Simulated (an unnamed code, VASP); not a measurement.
**MoSeS: VASP beside the unnamed code**

```
CELL_PARAMETERS angstrom
3.15343 0.00000 0.00000
-1.57672 2.73095 0.00000
0.00000 0.00000 24.34000
ATOMIC_POSITIONS crystal
S 0.00000 0.00000 0.55940
Mo 0.33333 0.66667 0.62221
Se 0.00000 0.00000 0.69213
```

Alike in both runs: task single point; functional LDA; k mesh 12 × 12 × 1; occupations gaussian, width 0.04 eV; no spin polarisation.

|  | VASP | unnamed code |
| --- | --- | --- |
| version | VASP 6.6.1 | unnamed code |
| potentials or method | VASP PAW LDA potentials, release 64 (S, Mo_sv, Se), cutoff 400 eV | scalar-relativistic, plane waves, PAW |
| valence electrons in the cell | 26 | 36 |

The unnamed code gave:

- gap on the k mesh at the Fermi level (eV): 1.71
- least direct gap on the mesh (eV): 1.86
- rms of the force components (eV/Å): 0.005

What did VASP give for the same quantities?

gap on the k mesh at the Fermi level (eV): 1.71; least direct gap on the mesh (eV): 1.87; rms of the force components (eV/Å): 0.029.

LDA's correlation is that of Perdew and Zunger in VASP and of Perdew and Wang (1992) in the unnamed code. Atom by atom the forces differ by 0.034 eV/Å (rms over components). VASP's potentials hold 26 valence electrons a cell and the unnamed code's 36, so a difference there can come from the potentials and not from the codes. The unnamed code's warnings: xc potential rough in thin density.

Time and hardware:

- unnamed code: 5.9 s of wall time on 2 threads of an AMD EPYC 7R43 (Zen 3), started by `dft run input.yaml --threads 2 --pin off --max-ram 5120MiB --backend cpu --events-out ev --progress --plain --runs-dir out`.

Each run was timed once on a host shared with other jobs, which can slow it. A run may also have computed things that aren't shown. The unnamed code was a development build.
